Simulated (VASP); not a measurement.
Crystal: Mg3ZrN3.

```xyz
7
Lattice="5.3306 0.0000 0.0000 -2.6653 4.6165 0.0000 0.0000 0.0000 4.8378" Properties=species:S:1:pos:R:3 pbc="T T T"
Mg    0.0000    3.0776    0.0000
Mg    2.6653    1.5388    0.0000
Mg    0.0000    0.0000    0.0000
Zr    0.0000    0.0000    2.4189
N     2.6653    0.0000    2.4189
N    -1.3327    2.3082    2.4189
N     1.3327    2.3082    2.4189
```

The cell was generated, and may not be a known phase.

* Program: VASP 6.6.1
* Task: relaxation of cell and atoms
* Functional: PBE
* Potentials or basis: VASP PAW PBE potentials, release 64 (Mg, Zr_sv, N)
* Cutoff: 600 eV
* k mesh: 3 × 3 × 3
* Occupations: gaussian, width 0.15 eV
* Spin: no spin polarisation

At the start: pressure -11.3 GPa; volume 17.01 Å³/atom.

**Question.** Where does the relaxation end?

**Answer.** Over 9 steps the energy falls by 340.8 meV/atom and the volume is 14.91 Å³/atom (-12.3 %); space group P6/mmm (No. 191, to 0.1 Å) before and after.

The path:
```tsv
step	energy change (eV)	largest force (eV/Å)	pressure (GPa)	volume (Å³)
1	0.0000	0.0000	-11.33	119.05
2	-1.4676	0.0000	-0.28	99.25
3	-1.5803	0.0000	5.54	93.97
4	-2.1293	0.0000	9.16	94.03
5	-2.1309	0.0000	9.01	94.04
6	-2.3725	0.0000	-1.44	105.38
7	-2.3767	0.0000	-0.34	103.85
8	-2.3767	0.0000	-0.49	104.06
9	-2.3859	0.0000	-0.06	104.40
```

Final structure:
```xyz
7
Lattice="4.6760 0.0000 0.0000 -2.3380 4.0496 0.0000 0.0000 0.0000 5.5135" Properties=species:S:1:pos:R:3 pbc="T T T"
Mg    0.0000    2.6997    0.0000
Mg    2.3380    1.3499    0.0000
Mg    0.0000    0.0000    0.0000
Zr    0.0000    0.0000    2.7568
N     2.3380    0.0000    2.7568
N    -1.1690    2.0248    2.7568
N     1.1690    2.0248    2.7568
```

Caveat: the k points lie up to 0.52 Å⁻¹ apart in the final cell, too coarse for converged energies and pressures of a metal; an odd number of electrons without spin polarisation forces a metal; a magnetic or distorted state may lie lower.

The PBE cell relaxation behind this (7 atoms in its input) needed 4.9 min (wall time) on one MPI rank of Intel Xeon 8481C. The command was `mpirun -np 1 vasp_std > vasp.out`. The host was shared, so the time is rough.
